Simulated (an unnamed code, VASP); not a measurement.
# ZnO: VASP beside the unnamed code

```xyz
2
Lattice="0.0188 2.1338 2.1338 2.1338 0.0188 2.1338 2.1525 2.1525 0.0000" Properties=species:S:1:pos:R:3 pbc="T T T"
Zn    0.0000    0.0000    0.0000
O     2.1525    2.1525    2.1338
```

Change from the starting cell: shear_xy strain +1.8%.

Alike in both runs: task single point; functional r2SCAN; k mesh 10 × 10 × 10; no spin polarisation.

|  | VASP | unnamed code |
| --- | --- | --- |
| version | VASP 6.6.1 | unnamed code |
| potentials or method | VASP PAW PBE potentials, release 64 (Zn, O_h) | plane waves, PAW |
| plane-wave cutoff (eV) | 1480 | 500 |
| occupations | gaussian, width 0.01 eV | fixed |
| valence electrons in the cell | 18 | 18 |

VASP gave:

```
gap on the k mesh at the Fermi level (eV)                     : 1.54
pressure (GPa)                                                : 1.2
traceless stress, the component that is largest in VASP (GPa) : -1.67
```

Q: Estimate the unnamed code's values.

A: gap on the k mesh at the Fermi level (eV): 1.55; pressure (GPa): 0.0; traceless stress, the component that is largest in VASP (GPa): -1.68.

VASP's potentials were made for PBE, not for r2SCAN.
